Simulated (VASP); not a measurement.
# Si2W (I4/mmm) in VASP: a series of runs, part 2 of 2

VASP 6.6.1. The steps go on from the part before.

### Step 4. Single point, PBE

Contents of INCAR:

```
SYSTEM = Si2W
PREC = Accurate
ENCUT = 520
EDIFF = 1E-7
ISMEAR = 0
SIGMA = 0.15
LREAL = .FALSE.
LASPH = .TRUE.
NELM = 100
ALGO = Normal
ISIF = 2
LWAVE = .FALSE.
LCHARG = .FALSE.
GGA = PE
NBANDS = 18
```

Contents of KPOINTS:

```
regular mesh
0
G
  18 18 18
  0 0 0
```

Contents of POSCAR:

```
Si2W
1.0
   -1.5501914337      1.5501914337      4.2675219978
    1.5501914337     -1.5501914337      4.2675219978
    1.5501914337      1.5501914337     -4.2675219978
Si W
2 1
Direct
    0.3557618575      0.3557618575      0.0000000000
    0.6442381425      0.6442381425      0.0000000000
    0.0000000000      0.0000000000      0.0000000000
```

Potentials or basis: VASP PAW PBE potentials, release 64 (Si, W_sv).

Command:

```sh
$ cat potpaw_PBE.64/Si/POTCAR potpaw_PBE.64/W_sv/POTCAR > POTCAR
$ mpirun -np 1 vasp_std > vasp.out
```

OUTCAR:

```text
SYSTEM = Si2W
   PREC = Accurate
   ENCUT = 520
   EDIFF = 1E-7
   ISMEAR = 0
   LREAL = .FALSE.
   LASPH = .TRUE.
   NELM = 100
   ISIF = 2
   GGA = PE

 ion  position               nearest neighbor table
   1  0.356  0.356  0.000-   2 2.46   3 2.51   3 2.51   3 2.51   3 2.51   2 2.84   2 2.84   2 2.84
                             2 2.84   3 3.04
   2  0.644  0.644  0.000-   1 2.46   3 2.51   3 2.51   3 2.51   3 2.51   1 2.84   1 2.84   1 2.84
                             1 2.84   3 3.04
   3  0.000  0.000  0.000-   2 2.51   2 2.51   2 2.51   1 2.51   2 2.51   1 2.51   1 2.51   1 2.51
                             1 3.04   2 3.04

  LATTYP: Found a body centered tetragonal cell.
 ALAT       =     3.1003828674
 C/A-ratio  =     2.7529000000

  Lattice vectors:

 A1 = (  -1.5501914337,   1.5501914337,   4.2675219978)
 A2 = (   1.5501914337,  -1.5501914337,   4.2675219978)
 A3 = (   1.5501914337,   1.5501914337,  -4.2675219978)

Analysis of symmetry for initial positions (statically):
=====================================================================
 Subroutine PRICEL returns:
 Original cell was already a primitive cell.

 Routine SETGRP: Setting up the symmetry group for a
 body centered tetragonal supercell.

 Subroutine GETGRP returns: Found 16 space group operations
 (whereof 16 operations were pure point group operations)
 out of a pool of 16 trial point group operations.

The static configuration has the point symmetry D_4h.

Analysis of symmetry for dynamics (positions and initial velocities):
=====================================================================
 Subroutine PRICEL returns:
 Original cell was already a primitive cell.

 Routine SETGRP: Setting up the symmetry group for a
 body centered tetragonal supercell.

 Subroutine GETGRP returns: Found 16 space group operations
 (whereof 16 operations were pure point group operations)
 out of a pool of 16 trial point group operations.

The dynamic configuration has the point symmetry D_4h.

 Subroutine INISYM returns: Found 16 space group operations
 (whereof 16 operations are pure point group operations),
 and found     1 'primitive' translations

----------------------------------------------------------------------------------------

                                     Primitive cell

  volume of cell :      41.0210

  direct lattice vectors                    reciprocal lattice vectors
    -1.550191434  1.550191434  4.267521998     0.000000000  0.322540810  0.117164012
     1.550191434 -1.550191434  4.267521998     0.322540810  0.000000000  0.117164012
     1.550191434  1.550191434 -4.267521998     0.322540810  0.322540810  0.000000000

  length of vectors
     4.797700591  4.797700591  4.797700591     0.343161740  0.343161740  0.456141587

  position of ions in fractional coordinates (direct lattice)
     0.355761857  0.355761857  0.000000000
     0.644238143  0.644238143  0.000000000
     0.000000000  0.000000000  0.000000000

  ion indices of the primitive-cell ions
   primitive index   ion index
                 1           1
                 2           2
                 3           3

----------------------------------------------------------------------------------------

 KPOINTS: regular mesh

Automatic generation of k-mesh.
 Grid dimensions read from file:
 generate k-points for:   18   18   18

 Generating k-lattice:

  Cartesian coordinates                     Fractional coordinates (reciprocal lattice)
     0.000000000  0.017918934  0.006509112     0.055555556  0.000000000  0.000000000
     0.017918934  0.000000000  0.006509112     0.000000000  0.055555556  0.000000000
     0.017918934  0.017918934  0.000000000     0.000000000  0.000000000  0.055555556

  Length of vectors
     0.019064541  0.019064541  0.025341199

  Shift w.r.t. Gamma in fractional coordinates (k-lattice)
     0.000000000  0.000000000  0.000000000

 Subroutine IBZKPT returns following result:
 ===========================================

 Found    480 irreducible k-points:

 Following reciprocal coordinates:
            Coordinates               Weight
  0.000000  0.000000  0.000000      1.000000
  0.055556  0.000000  0.000000      8.000000
  0.111111  0.000000  0.000000      8.000000
  0.166667  0.000000 -0.000000      8.000000
  0.222222  0.000000  0.000000      8.000000
  0.277778 -0.000000  0.000000      8.000000
[... 16 lines left out ...]
 -0.277778  0.055556 -0.000000     16.000000
 -0.222222  0.055556  0.000000     16.000000
 [... further k-points ...]
   k-points           NKPTS =    480   k-points in BZ     NKDIM =    480   number of bands    NBANDS=     18
   number of dos      NEDOS =    301   number of ions     NIONS =      3
   total plane-waves  NPLWV =  46656
   dimension x,y,z NGX =    36 NGY =   36 NGZ =   36
   dimension x,y,z NGXF=    72 NGYF=   72 NGZF=   72
   ions per type =               2   1
   NGX,Y,Z   is equivalent  to a cutoff of  12.47, 12.47, 12.47 a.u.
   NGXF,Y,Z  is equivalent  to a cutoff of  24.95, 24.95, 24.95 a.u.
 SYSTEM =  Si2W
   PREC   = accura    normal or accurate (medium, high low for compatibility)
   ISTART =      0    job   : 0-new  1-cont  2-samecut
   ICHARG =      2    charge: 1-file 2-atom 10-const
   ISPIN  =      1    spin polarized calculation?
   LNONCOLLINEAR =      F non collinear calculations
   LSORBIT =      F    spin-orbit coupling
   LASPH  =      T    aspherical Exc in radial PAW
   ENCUT  =  520.0 eV  38.22 Ry    6.18 a.u.   8.92  8.92  8.92*2*pi/ulx,y,z
   NELM   =    100;   NELMIN=  2; NELMDL= -5     # of ELM steps
   EDIFF  = 0.1E-06   stopping-criterion for ELM
   LREAL  =      F    real-space projection
   EDIFFG = 0.1E-05   stopping-criterion for IOM
   NSW    =      0    number of steps for IOM
   IBRION =     -1    ionic relax: 0-MD 1-quasi-New 2-CG
   NFREE  =      0    steps in history (QN), initial steepest desc. (CG)
   ISIF   =      2    stress and relaxation
   ISYM   =      2    0-nonsym 1-usesym 2-fastsym
   POTIM  = 0.5000    time-step for ionic-motion
   TEBEG  =    0.0;   TEEND  =   0.0 temperature during run
   PSTRESS=    0.0 pullay stress
   NELECT =      22.0000    total number of electrons
   NUPDOWN=      -1.0000    fix difference up-down
   EMIN   =  10.00;   EMAX   =-10.00  energy-range for DOS
   EFERMI =   0.00;   METHOD = LEGACY
   ISMEAR =     0;   SIGMA  =   0.15  broadening in eV -4-tet -1-fermi 0-gaus
   EFERMI_NEDOS =   21; number of points for ismear=-14 and -15
   IALGO  =     38    algorithm
   IMIX   =      4    mixing-type and parameters
     AMIX     =   0.40;   BMIX     =  1.00
     AMIX_MAG =   1.60;   BMIX_MAG =  1.00
  volume/ion in A,a.u.               =      13.67        92.27
  Fermi-wavevector in a.u.,A,eV,Ry     =   1.330088  2.513501 24.070517  1.769133
  Thomas-Fermi vector in A             =   2.459201
   LORBIT       =      0    0 simple, 1 ext, 2 COOP (PROOUT), +10 PAW based schemes
   GGA     = PE    functional components
   LHFCALC =     F    Hartree Fock is set to
   AEXX    =    0.0000 exact exchange contribution
   IVDW    =     0    specifies the selected vdW correction
   LEPSILON=     F    determine dielectric tensor
   LRPA    =     F    only Hartree local field effects (RPA)
 non-spin polarized calculation
 Gauss-broadening in eV      SIGMA  =   0.15
  energy-cutoff  :      520.00
  volume of cell :       41.02
 maximum number of plane-waves:      1119
   NGX = 17   NGY = 17   NGZ = 17

 number of electron      22.0000000 magnetization

 Free energy of the ion-electron system (eV)
  ---------------------------------------------------
  ext. energy  EPLUGINS =         0.00000000
  ---------------------------------------------------
  free energy    TOTEN  =       -23.94096967 eV

  energy without entropy =      -23.93652647  energy(sigma->0) =      -23.93874807

 E-fermi :  11.8042     XC(G=0): -12.4167

 val. band max:       11.7974585510   @ k =  -0.0556   0.0556   0.0000
 cond. band min:      11.8049750084   @ k =  -0.3889   0.5000   0.3333
 fundamental gap:      0.0075164574
 Fermi energy:        11.8042254889

 k-point     1 :       0.0000    0.0000    0.0000
  band No.  band energies     occupation
      1     -62.0036      2.00000
      2     -26.3032      2.00000
      3     -26.2715      2.00000
      4     -26.2715      2.00000
      5      -2.1725      2.00000
      6       4.1997      2.00000
[... 10 lines left out ...]
     17      17.8922      0.00000
     18      17.8922      0.00000
[... 463 lines left out ...]
 k-point    24 :      -0.2222    0.0556    0.0000
  band No.  band energies     occupation
      1     -61.9978      2.00000
      2     -26.4089      2.00000
      3     -26.2873      2.00000
      4     -26.2682      2.00000
      5      -1.1652      2.00000
      6       4.4511      2.00000
[... 10 lines left out ...]
     17      18.5002      0.00000
     18      20.9403      0.00000

 [... further k-points ...]
[... 5 lines left out ...]
  --------------------------------------------------------------------------------------
  -------------------------------------------------------------------------------------
  Total        5.6281593      5.6281593     -1.8878309      0.0000000     -0.0000000      0.0000000
  in kB      219.8216886    219.8216886    -73.7339070      0.0000000     -0.0000000      0.0000000
  external PRESSURE =     121.9698234 kB  Pullay stress =       0.0000000 kB

 VOLUME and BASIS-vectors are now :
 -----------------------------------------------------------------------------
  energy-cutoff  :      520.00
  volume of cell :       41.02
      direct lattice vectors                 reciprocal lattice vectors
    -1.550191434  1.550191434  4.267521998     0.000000000  0.322540810  0.117164012
     1.550191434 -1.550191434  4.267521998     0.322540810  0.000000000  0.117164012
     1.550191434  1.550191434 -4.267521998     0.322540810  0.322540810  0.000000000

 POSITION                                       TOTAL-FORCE (eV/Angst)
 -----------------------------------------------------------------------------------
      0.00000      0.00000      3.03644         0.000000      0.000000     -2.789540
      0.00000      0.00000      5.49860        -0.000000     -0.000000      2.789540
      0.00000      0.00000      0.00000         0.000000      0.000000      0.000000
 -----------------------------------------------------------------------------------
    total drift:                               -0.000000     -0.000000      0.000000

  FREE ENERGIE OF THE ION-ELECTRON SYSTEM (eV)
  ---------------------------------------------------
  free  energy   TOTEN  =       -23.9409696680 eV

  energy  without entropy=      -23.9365264676  energy(sigma->0) =      -23.93874807
```

stdout:

```text
POSCAR found type information on POSCAR SiW
 POSCAR found :  2 types and       3 ions
 scaLAPACK will be used
 LDA part: xc-table for (Slater+PW92), standard interpolation
 POSCAR, INCAR and KPOINTS ok, starting setup
 FFT: planning ... GRIDC
 FFT: planning ... GRID_SOFT
 FFT: planning ... GRID
 WAVECAR not read
 entering main loop
```

Run time: 8.5 min. Hardware: 1 thread of Intel Xeon Platinum 8259CL at 2.50GHz (Skylake/Cascade Lake), shared host; peak memory 0.46 GiB.

What came out:

```
Free energy            : -23.9410 eV
Pressure               : 12.2 GPa
Largest force          : 2.790 eV/Å
Band gap on the k mesh : zero (bands 11 and 12 overlap by 0.98 eV)
```

Forces in eV/Å, atoms in the order of the input:
```
Si   0.000  0.000 -2.790
Si   0.000  0.000  2.790
W    0.000  0.000  0.000
```

Stress tensor (GPa, compression positive):
```
21.98  0.00  0.00
 0.00 21.98  0.00
 0.00  0.00 -7.37
```

Levels at points of the mesh, in eV from the Fermi level:
```csv
k point,band 9,band 10,band 11,band 12,band 13,band 14
"(0.00, 0.00, 0.00)",-2.00,-2.00,0.67,2.68,2.68,3.48
"(0.50, 0.00, 0.00)",-3.14,-2.92,-0.14,1.69,2.83,3.27
"(0.50, 0.50, 0.00)",-4.31,-3.99,-2.55,2.48,2.65,3.24
"(0.50, 0.50, 0.50)",-0.84,-0.84,0.46,0.46,0.73,2.82
```

Caveat: the stress differs along the axes, from -7 to 22 GPa; spin-orbit coupling is left out, which moves the levels of the heavy elements; forces of over 1 eV/Å act on the atoms, so gaps and moduli don't describe the material at rest.

### Step 5. Summary

| cell | gap on the mesh (eV) | pressure (GPa) | largest force (eV/Å) |
| --- | --- | --- | --- |
| a = 4.714 Å, angles 141.1, 141.1, 56.2°, 3 atoms, atomic positions A | none | 3.6 | 3.49 |
| a = 4.467 Å, angles 137.0, 137.0, 62.5°, 3 atoms, atomic positions B | none | 1.5 | - |
| a = 4.798 Å, angles 142.3, 142.3, 54.4°, 3 atoms, atomic positions C | none | 12.2 | 2.79 |

Alike in all rows: task single point; level PBE; potentials or basis VASP PAW PBE potentials, release 64 (Si, W_sv); no spin polarisation; k mesh 18 × 18 × 18; cutoff (eV) 520; smearing gaussian 0.15 eV.

Caveats: spin-orbit coupling is left out, which moves the levels of the heavy elements; forces of over 1 eV/Å act on the atoms, so gaps and moduli don't describe the material at rest (at least some runs); the stress differs along the axes, from -12 to 12 GPa (at least some runs); the stress differs along the axes, from -5 to 14 GPa (at least some runs); the stress differs along the axes, from -7 to 22 GPa (at least some runs).

Total energies depend on the potentials used, so only differences within one code and one set of settings carry meaning.

The gap in the log of VASP goes by the Fermi energy; the results here count the filled bands.